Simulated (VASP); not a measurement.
# LiCd16Se16 (a cell with a defect) in VASP: notebook

The runs below take LiCd16Se16 (a cell with a defect) through relaxation of the atoms, with PBE.

Everything below comes from runs of VASP 6.6.1. Logs are shortened: lines on timing, memory, paths and dates and some standing lists are left out, and cuts for length are marked.

## Step 1: The cell of the first run

The cell holds a defect, 33 atoms: a = 8.680 Å, b = 8.680 Å, c = 14.156 Å, α = 90.00°, β = 90.00°, γ = 120.00°.

## Step 2: Relaxation of the atoms, PBE

INCAR reads:

```
SYSTEM = LiCd16Se16
PREC = Accurate ; ENCUT = 520
EDIFF = 1E-7 ; ISMEAR = -1
SIGMA = 0.01 ; LREAL = Auto
LASPH = .True. ; NELM = 80
ALGO = Normal ; ISIF = 2
LWAVE = .False. ; LCHARG = .False.
GGA = PE ; IBRION = 2
NSW = 90 ; EDIFFG = -0.02
NELECT = 290.0 ; LUSENCCL = .False.
```

KPOINTS reads:

```
Automatic mesh
0
Gamma
  1 1 1
  0.25 0.25 0.25
```

POSCAR reads:

```
LiCd16Se16
1.0
    8.6804733300      0.0000000000      0.0000000000
   -4.3402366600      7.5175104200      0.0000000000
    0.0000000000      0.0000000000     14.1556764200
Cd Se Li
16 16 1
Direct
    0.3333333300      0.1666666700      0.2499827800
    0.1666666700      0.3333333300      0.4999827800
    0.3333333300      0.1666666700      0.7499827800
    0.1666666700      0.3333333300      0.9999827800
    0.3333333300      0.6666666700      0.2499827800
    0.1666666700      0.8333333300      0.4999827800
    0.3333333300      0.6666666700      0.7499827800
    0.1666666700      0.8333333300      0.9999827800
    0.8333333300      0.1666666700      0.2499827800
    0.6666666700      0.3333333300      0.4999827800
    0.8333333300      0.1666666700      0.7499827800
    0.6666666700      0.3333333300      0.9999827800
    0.8333333300      0.6666666700      0.2499827800
    0.6666666700      0.8333333300      0.4999827800
    0.8333333300      0.6666666700      0.7499827800
    0.6666666700      0.8333333300      0.9999827800
    0.3333333300      0.1666666700      0.4379472200
    0.1666666700      0.3333333300      0.1879472200
    0.3333333300      0.1666666700      0.9379472200
    0.1666666700      0.3333333300      0.6879472200
    0.3333333300      0.6666666700      0.4379472200
    0.1666666700      0.8333333300      0.1879472200
    0.3333333300      0.6666666700      0.9379472200
    0.1666666700      0.8333333300      0.6879472200
    0.8333333300      0.1666666700      0.4379472200
    0.6666666700      0.3333333300      0.1879472200
    0.8333333300      0.1666666700      0.9379472200
    0.6666666700      0.3333333300      0.6879472200
    0.8333333300      0.6666666700      0.4379472200
    0.6666666700      0.8333333300      0.1879472200
    0.8333333300      0.6666666700      0.9379472200
    0.6666666700      0.8333333300      0.6879472200
    0.0000000000      0.0000000000      0.0939650000
```

Potentials or basis: VASP PAW PBE potentials, release 64 (Cd, Se, Li_sv).

Launch:

```console
cat potpaw_PBE.64/Cd/POTCAR potpaw_PBE.64/Se/POTCAR potpaw_PBE.64/Li_sv/POTCAR > POTCAR
mpirun -np 1 vasp_std > vasp.out
```

OUTCAR:

```text
SYSTEM = LiCd16Se16
   PREC = Accurate
   ENCUT = 520
   EDIFF = 1E-7
   ISMEAR = -1
   LREAL = Auto
   LASPH = .True.
   NELM = 80
   ISIF = 2
   GGA = PE
   IBRION = 2
   NSW = 90
   EDIFFG = -0.02
   NELECT = 290.0

 ion  position               nearest neighbor table
   1  0.333  0.167  0.250-  18 2.66  22 2.66  26 2.66  17 2.66
   2  0.167  0.333  0.500-  17 2.66  21 2.66  25 2.66  20 2.66
   3  0.333  0.167  0.750-  20 2.66  24 2.66  28 2.66  19 2.66
   4  0.167  0.333  1.000-  19 2.66  23 2.66  27 2.66  18 2.66  33 2.84
   5  0.333  0.667  0.250-  22 2.66  18 2.66  30 2.66  21 2.66
   6  0.167  0.833  0.500-  21 2.66  17 2.66  29 2.66  24 2.66
   7  0.333  0.667  0.750-  24 2.66  20 2.66  32 2.66  23 2.66
   8  0.167  0.833  1.000-  23 2.66  19 2.66  31 2.66  22 2.66  33 2.84
   9  0.833  0.167  0.250-  26 2.66  30 2.66  18 2.66  25 2.66
  10  0.667  0.333  0.500-  25 2.66  29 2.66  17 2.66  28 2.66
  11  0.833  0.167  0.750-  28 2.66  32 2.66  20 2.66  27 2.66
  12  0.667  0.333  1.000-  27 2.66  31 2.66  19 2.66  26 2.66
  13  0.833  0.667  0.250-  30 2.66  26 2.66  22 2.66  29 2.66
  14  0.667  0.833  0.500-  29 2.66  25 2.66  21 2.66  32 2.66
  15  0.833  0.667  0.750-  32 2.66  28 2.66  24 2.66  31 2.66
  16  0.667  0.833  1.000-  31 2.66  27 2.66  23 2.66  30 2.66  33 2.84
  17  0.333  0.167  0.438-   2 2.66   6 2.66  10 2.66   1 2.66
  18  0.167  0.333  0.188-   1 2.66   5 2.66   9 2.66   4 2.66
  19  0.333  0.167  0.938-   4 2.66   8 2.66  12 2.66   3 2.66
  20  0.167  0.333  0.688-   3 2.66   7 2.66  11 2.66   2 2.66
  21  0.333  0.667  0.438-   6 2.66   2 2.66  14 2.66   5 2.66
  22  0.167  0.833  0.188-   5 2.66   1 2.66  13 2.66   8 2.66
[... 8 lines left out ...]
  31  0.833  0.667  0.938-  16 2.66  12 2.66   8 2.66  15 2.66
  32  0.667  0.833  0.688-  15 2.66  11 2.66   7 2.66  14 2.66
  33  0.000  0.000  0.094-   4 2.84  16 2.84   8 2.84

  LATTYP: Found a hexagonal cell.
 ALAT       =     8.6804733300
 C/A-ratio  =     1.6307493707

  Lattice vectors:

 A1 = (   8.6804733300,   0.0000000000,   0.0000000000)
 A2 = (  -4.3402366600,   7.5175104200,   0.0000000000)
 A3 = (   0.0000000000,   0.0000000000,  14.1556764200)

Analysis of symmetry for initial positions (statically):
=====================================================================
 Subroutine PRICEL returns:
 Original cell was already a primitive cell.

 Routine SETGRP: Setting up the symmetry group for a
 hexagonal supercell.

 Subroutine GETGRP returns: Found  6 space group operations
 (whereof  6 operations were pure point group operations)
 out of a pool of 24 trial point group operations.

The static configuration has the point symmetry C_3v.

Analysis of symmetry for dynamics (positions and initial velocities):
=====================================================================
 Subroutine PRICEL returns:
 Original cell was already a primitive cell.

 Routine SETGRP: Setting up the symmetry group for a
 hexagonal supercell.

 Subroutine GETGRP returns: Found  6 space group operations
 (whereof  6 operations were pure point group operations)
 out of a pool of 24 trial point group operations.

The dynamic configuration has the point symmetry C_3v.

 Subroutine INISYM returns: Found  6 space group operations
 (whereof  6 operations are pure point group operations),
 and found     1 'primitive' translations

----------------------------------------------------------------------------------------

                                     Primitive cell

  volume of cell :     923.7364

  direct lattice vectors                    reciprocal lattice vectors
     8.680473330  0.000000000  0.000000000     0.115201091  0.066511381 -0.000000000
    -4.340236660  7.517510420  0.000000000     0.000000000  0.133022762  0.000000000
     0.000000000  0.000000000 14.155676420     0.000000000 -0.000000000  0.070643039

  length of vectors
     8.680473330  8.680473327 14.155676420     0.133022762  0.133022762  0.070643039

  position of ions in fractional coordinates (direct lattice)
[... 49 lines left out ...]
   IMIX   =      4    mixing-type and parameters
     AMIX     =   0.40;   BMIX     =  1.00
     AMIX_MAG =   1.60;   BMIX_MAG =  1.00
  volume/ion in A,a.u.               =      27.99       188.90
  Fermi-wavevector in a.u.,A,eV,Ry     =   1.112649  2.102602 16.843843  1.237988
  Thomas-Fermi vector in A             =   2.249225
   LORBIT       =      0    0 simple, 1 ext, 2 COOP (PROOUT), +10 PAW based schemes
   GGA     = PE    functional components
   LHFCALC =     F    Hartree Fock is set to
   AEXX    =    0.0000 exact exchange contribution
   IVDW    =     0    specifies the selected vdW correction
   LEPSILON=     F    determine dielectric tensor
   LRPA    =     F    only Hartree local field effects (RPA)
 conjugate gradient relaxation of ions
 non-spin polarized calculation
  energy-cutoff  :      520.00
  volume of cell :      923.74
 maximum number of plane-waves:     24890
 NGX is ok and might be reduce to    64

--------------------------------------- Ionic step        1  -------------------------------------------

 number of electron     290.0000108 magnetization

 Free energy of the ion-electron system (eV)
  ---------------------------------------------------
  ext. energy  EPLUGINS =         0.00000000
  ---------------------------------------------------
  free energy    TOTEN  =       -94.54153053 eV

  energy without entropy =      -94.54153053  energy(sigma->0) =      -94.54153053

------------------------ aborting loop because EDIFF is reached ----------------------------------------

  FORCE on cell =-STRESS in cart. coord.  units (eV):
  Direction    XX          YY          ZZ          XY          YZ          ZX
  --------------------------------------------------------------------------------------
  -------------------------------------------------------------------------------------
  Total       -1.1326244     -1.1326244      6.0095931     -0.0000000      0.0000000     -0.0000000
  in kB       -1.9644837     -1.9644837     10.4233562     -0.0000000      0.0000000     -0.0000000
  external PRESSURE =       2.1647963 kB  Pullay stress =       0.0000000 kB
[... 182 lines left out ...]
  FREE ENERGIE OF THE ION-ELECTRON SYSTEM (eV)
  ---------------------------------------------------
  free  energy   TOTEN  =       -94.7229469265 eV

  energy  without entropy=      -94.7229469265  energy(sigma->0) =      -94.72294693

[... ionic steps 4 to 14 ...]

--------------------------------------- Ionic step       15  -------------------------------------------

 number of electron     290.0000011 magnetization

------------------------ aborting loop because EDIFF is reached ----------------------------------------
[... 129 lines left out ...]
--------------------------------------- Ionic step       17  -------------------------------------------

 number of electron     290.0000010 magnetization

 Free energy of the ion-electron system (eV)
  ---------------------------------------------------
  ext. energy  EPLUGINS =         0.00000000
  ---------------------------------------------------
  free energy    TOTEN  =       -94.80267763 eV

  energy without entropy =      -94.80267763  energy(sigma->0) =      -94.80267763

 E-fermi :   0.7577     XC(G=0):  -8.8089

 val. band max:        0.4030618079   @ k =   0.2500   0.2500   0.2500
 cond. band min:       3.1796119242   @ k =   0.2500   0.2500   0.2500
 fundamental gap:      2.7765501163
 Fermi energy:         0.7576884724

 k-point     1 :       0.2500    0.2500    0.2500
  band No.  band energies     occupation
      1     -45.4710      2.00000
      2     -11.6395      2.00000
      3     -11.5580      2.00000
      4     -11.4960      2.00000
      5     -11.4788      2.00000
      6     -11.4174      2.00000
[... 149 lines left out ...]
    156       4.6402      0.00000
    157       4.7114      0.00000
 [bands above 157 left out]

------------------------ aborting loop because EDIFF is reached ----------------------------------------

  FORCE on cell =-STRESS in cart. coord.  units (eV):
  Direction    XX          YY          ZZ          XY          YZ          ZX
  --------------------------------------------------------------------------------------
  -------------------------------------------------------------------------------------
  Total       -0.0262463     -0.0262463      4.4340242     -0.0000000      0.0000000     -0.0000000
  in kB       -0.0455230     -0.0455230      7.6906062     -0.0000000      0.0000000     -0.0000000
  external PRESSURE =       2.5331867 kB  Pullay stress =       0.0000000 kB
[... 48 lines left out ...]
  FREE ENERGIE OF THE ION-ELECTRON SYSTEM (eV)
  ---------------------------------------------------
  free  energy   TOTEN  =       -94.8026776258 eV

  energy  without entropy=      -94.8026776258  energy(sigma->0) =      -94.80267763

 reached required accuracy - stopping structural energy minimisation
```

It took 12 min on 1 × NVIDIA H100 80GB with 1 thread of AMD EPYC 7R13 (Zen 3), shared host; peak memory 1.8 GiB.

Results:

```yaml
Free_energy: -94.8027 eV
Energy_gained_by_relaxing: 7.9 meV/atom
Ionic_steps: 17
Largest_force_after_relaxing: 0.019 eV/Å
```

Forces on the atoms (eV/Å):
```
Cd   0.003  0.002  0.008
Cd   0.000  0.000 -0.002
Cd   0.000  0.000 -0.007
Cd   0.000 -0.008 -0.002
Cd   0.000  0.000  0.014
Cd   0.000  0.000 -0.002
Cd   0.000  0.000  0.000
Cd  -0.007  0.004 -0.002
Cd  -0.003  0.002  0.008
Cd   0.000  0.000  0.009
Cd   0.000  0.000 -0.007
Cd   0.000  0.000 -0.019
Cd   0.000 -0.004  0.008
Cd   0.000  0.000 -0.002
Cd   0.000  0.000 -0.007
Cd   0.007  0.004 -0.002
Se   0.000  0.000 -0.007
Se   0.000  0.004  0.002
Se  -0.006 -0.003  0.001
Se   0.000  0.000 -0.004
Se   0.000  0.000  0.009
Se   0.004 -0.002  0.002
Se   0.000  0.000  0.011
Se   0.000  0.000 -0.004
Se   0.000  0.000 -0.007
Se   0.000  0.000 -0.005
Se   0.006 -0.003  0.001
Se   0.000  0.000  0.006
Se   0.000 -0.001 -0.007
Se  -0.004 -0.002  0.002
Se   0.000  0.007  0.001
Se   0.000  0.000 -0.004
Li   0.000  0.000  0.009
```

The path:
| step | energy change (eV) | largest force (eV/Å) | pressure (GPa) |
| --- | --- | --- | --- |
| 1 | 0.0000 | 0.6998 | 0.22 |
| 2 | -0.1248 | 0.4239 | 0.23 |
| 3 | -0.1814 | 0.3633 | 0.27 |
| 4 | -0.2029 | 0.2748 | 0.26 |
| 5 | -0.2170 | 0.1784 | 0.27 |
| 6 | -0.2296 | 0.1692 | 0.26 |
| 7 | -0.2435 | 0.1424 | 0.25 |
| 8 | -0.2441 | 0.1384 | 0.25 |
| 9 | -0.2532 | 0.0875 | 0.25 |
| 10 | -0.2549 | 0.0678 | 0.25 |
| 11 | -0.2581 | 0.0492 | 0.25 |
| 12 | -0.2584 | 0.0418 | 0.25 |
| 13 | -0.2601 | 0.0290 | 0.25 |
| 14 | -0.2607 | 0.0243 | 0.25 |
| 15 | -0.2607 | 0.0218 | 0.25 |
| 16 | -0.2611 | 0.0212 | 0.25 |
| 17 | -0.2611 | 0.0191 | 0.25 |

Final structure:
```
CELL_PARAMETERS angstrom
8.68047 0.00000 0.00000
-4.34024 7.51751 0.00000
0.00000 0.00000 14.15568
ATOMIC_POSITIONS crystal
Cd 0.34188 0.17094 0.25517
Cd 0.16711 0.33422 0.49924
Cd 0.33303 0.16651 0.74943
Cd 0.17205 0.34410 0.99395
Cd 0.33333 0.66667 0.24767
Cd 0.16711 0.83289 0.49924
Cd 0.33333 0.66667 0.73829
Cd 0.17205 0.82795 0.99395
Cd 0.82906 0.17094 0.25517
Cd 0.66667 0.33333 0.50307
Cd 0.83349 0.16651 0.74943
Cd 0.66667 0.33333 0.99801
Cd 0.82906 0.65812 0.25517
Cd 0.66578 0.83289 0.49924
Cd 0.83349 0.66697 0.74943
Cd 0.65590 0.82795 0.99395
Se 0.33435 0.16717 0.44092
Se 0.16346 0.32692 0.18627
Se 0.33099 0.16549 0.94022
Se 0.16531 0.33063 0.68797
Se 0.33333 0.66667 0.43533
Se 0.16346 0.83654 0.18627
Se 0.33333 0.66667 0.92995
Se 0.16531 0.83469 0.68797
Se 0.83283 0.16717 0.44092
Se 0.66667 0.33333 0.18693
Se 0.83451 0.16549 0.94022
Se 0.66667 0.33333 0.69158
Se 0.83283 0.66565 0.44092
Se 0.67308 0.83654 0.18627
Se 0.83451 0.66901 0.94022
Se 0.66937 0.83469 0.68797
Li 0.00000 0.00000 0.11054
```

Caveat: the k points lie up to 0.84 Å⁻¹ apart, too coarse for converged energies, forces and pressures; the cell carries a net charge on a neutralising background, which shifts energy and pressure; the cell is charged against a uniform background, so pressure and absolute levels hang on convention; the cutoff is under 1.25 times the usual one of these potentials, so pressure, stress and relaxed cells hold a basis-set (Pulay) error.

## Step 3: Relaxation of the atoms, PBE

INCAR reads:

```
ALGO = Normal ; EDIFF = 1E-6
EDIFFG = -0.02 ; ENCUT = 520
GGA = PE ; IBRION = 2
ISIF = 2 ; ISMEAR = -1
LASPH = True ; LCHARG = False
LREAL = Auto ; LUSENCCL = False
LWAVE = False ; NELECT = 290.0
NELM = 100 ; NSW = 90
PREC = Accurate ; SIGMA = 0.01
```

KPOINTS is that of step 2.

POSCAR reads:

```
LiCd16Se16
1.0
    8.6804733300      0.0000000000      0.0000000000
   -4.3402366600      7.5175104200      0.0000000000
    0.0000000000      0.0000000000     14.1556764200
Cd Se Li
16 16 1
Direct
    0.3453449600      0.1646129400      0.2560917600
    0.1648694200      0.3363436300      0.4997005300
    0.3347191600      0.1611343900      0.7505803700
    0.1666666700      0.3333333300      0.9999827800
    0.3408020700      0.6592111300      0.2494082500
    0.1647236400      0.8355107500      0.5002747500
    0.3383216100      0.6615759500      0.7402638200
    0.1666666700      0.8333333300      0.9999827800
    0.8305385100      0.1698549900      0.2566396400
    0.6638014200      0.3357096900      0.5053017700
    0.8365247900      0.1631798600      0.7491447400
    0.6617898700      0.3370369100      0.9968479700
    0.8346476600      0.6541986100      0.2562411000
    0.6640431800      0.8351778500      0.4996645400
    0.8385830500      0.6648523500      0.7504643100
    0.6666666700      0.8333333300      0.9999827800
    0.3339837400      0.1683232500      0.4416975500
    0.1634379500      0.3221187000      0.1877253100
    0.3333333300      0.1666666700      0.9379472200
    0.1673515300      0.3275560400      0.6882938600
    0.3328159800      0.6677813700      0.4366092600
    0.1680072700      0.8315041700      0.1876109700
    0.3352613000      0.6646638000      0.9319674700
    0.1691683700      0.8309053300      0.6890972800
    0.8315410200      0.1688584300      0.4421426200
    0.6679553000      0.3319669800      0.1863821200
    0.8333333300      0.1666666700      0.9379472200
    0.6680408700      0.3317751200      0.6934522500
    0.8320505800      0.6660651300      0.4417971100
    0.6782966400      0.8371410000      0.1878948100
    0.8333333300      0.6666666700      0.9379472200
    0.6725876300      0.8326637000      0.6882748200
    0.0000000000      0.0000000000     -0.1560350000
```

Potentials or basis: VASP PAW PBE potentials, release 64 (Cd, Se, Li_sv).

Launch:

```console
cat potpaw_PBE.64/Cd/POTCAR potpaw_PBE.64/Se/POTCAR potpaw_PBE.64/Li_sv/POTCAR > POTCAR
mpirun -np 1 vasp_std > vasp.out
```

It took 31 min on 1 × NVIDIA H100 80GB with 1 thread of AMD EPYC 7R13 (Zen 3), shared host; peak memory 2.1 GiB.

Results (log left out):

```yaml
Free_energy: -94.8013 eV
Energy_gained_by_relaxing: 13.4 meV/atom
Ionic_steps: 16
Largest_force_after_relaxing: 0.019 eV/Å
```

Forces in eV/Å, atoms in the order of the input:
```
Cd  -0.001  0.005 -0.002
Cd   0.002 -0.001 -0.007
Cd   0.000  0.002  0.005
Cd   0.006 -0.005 -0.008
Cd  -0.006  0.003  0.018
Cd   0.001 -0.001 -0.007
Cd  -0.003  0.001 -0.007
Cd  -0.006  0.003 -0.008
Cd  -0.001 -0.001  0.001
Cd   0.008 -0.005 -0.006
Cd   0.001 -0.001  0.010
Cd   0.000  0.000  0.011
Cd  -0.005 -0.001 -0.002
Cd   0.000 -0.002 -0.007
Cd  -0.003 -0.001  0.006
Cd   0.008 -0.003 -0.010
Se   0.003 -0.003  0.001
Se  -0.002  0.002 -0.002
Se   0.005  0.002  0.006
Se  -0.005  0.003 -0.002
Se   0.008 -0.003 -0.010
Se  -0.013  0.007  0.001
Se   0.006 -0.004 -0.018
Se  -0.012  0.008  0.000
Se   0.007 -0.006  0.003
Se  -0.003  0.002  0.015
Se   0.000 -0.001  0.007
Se   0.002  0.001  0.004
Se   0.004 -0.001  0.001
Se  -0.002  0.002  0.001
Se   0.000 -0.005  0.006
Se  -0.004  0.004 -0.001
Li   0.004 -0.002  0.002
```

The path:
```csv
step,energy change (eV),largest force (eV/Å),pressure (GPa)
1,0.0000,0.7191,0.23
2,-0.1934,0.4292,0.21
3,-0.3063,0.3830,0.23
4,-0.3413,0.2513,0.23
5,-0.3647,0.3016,0.24
6,-0.3873,0.2210,0.24
7,-0.4065,0.2025,0.25
8,-0.4238,0.0958,0.24
9,-0.4271,0.0950,0.25
10,-0.4344,0.0597,0.25
11,-0.4350,0.0626,0.25
12,-0.4386,0.0325,0.25
13,-0.4388,0.0423,0.26
14,-0.4401,0.0217,0.25
15,-0.4401,0.0252,0.25
16,-0.4408,0.0193,0.26
```

Final structure:
```
Cd Se Li
1.0
     8.68047    0.00000    0.00000
    -4.34024    7.51751    0.00000
     0.00000    0.00000   14.15568
Cd Se Li
16 16 1
Direct
  0.33598 0.16404 0.24964
  0.16617 0.33218 0.49969
  0.34407 0.16846 0.74479
  0.17135 0.34168 0.00616
  0.33653 0.66359 0.25389
  0.16686 0.83316 0.49968
  0.33615 0.66392 0.74779
  0.17229 0.82765 0.00603
  0.83431 0.16583 0.24979
  0.66623 0.33375 0.48996
  0.82926 0.17076 0.74399
  0.66699 0.33286 0.99770
  0.83576 0.66375 0.24963
  0.66790 0.83389 0.49969
  0.83149 0.65580 0.74475
  0.65838 0.82860 0.00621
  0.33089 0.16494 0.43836
  0.16880 0.33167 0.19166
  0.32686 0.16217 0.93712
  0.16662 0.32822 0.69056
  0.33384 0.66619 0.44238
  0.17014 0.82970 0.19164
  0.33443 0.66567 0.93703
  0.16810 0.83186 0.69039
  0.83424 0.16583 0.43850
  0.66818 0.33160 0.18535
  0.83701 0.16291 0.93674
  0.66741 0.33245 0.68131
  0.83505 0.66909 0.43835
  0.66844 0.83126 0.19168
  0.83777 0.67298 0.93711
  0.67182 0.83338 0.69056
  0.99987 0.99990 0.86319
```

Levels at points of the mesh, in eV from the Fermi level:
| k point | band 143 | band 144 | band 145 | band 146 | band 147 | band 148 |
| --- | --- | --- | --- | --- | --- | --- |
| (0.25, 0.25, 0.25) | -0.67 | -0.40 | -0.36 | 2.42 | 2.89 | 3.08 |

Caveat: the cell carries a net charge on a neutralising background, which shifts energy and pressure; the cell is charged against a uniform background, so pressure and absolute levels hang on convention; the cutoff is under 1.25 times the usual one of these potentials, so pressure, stress and relaxed cells hold a basis-set (Pulay) error.
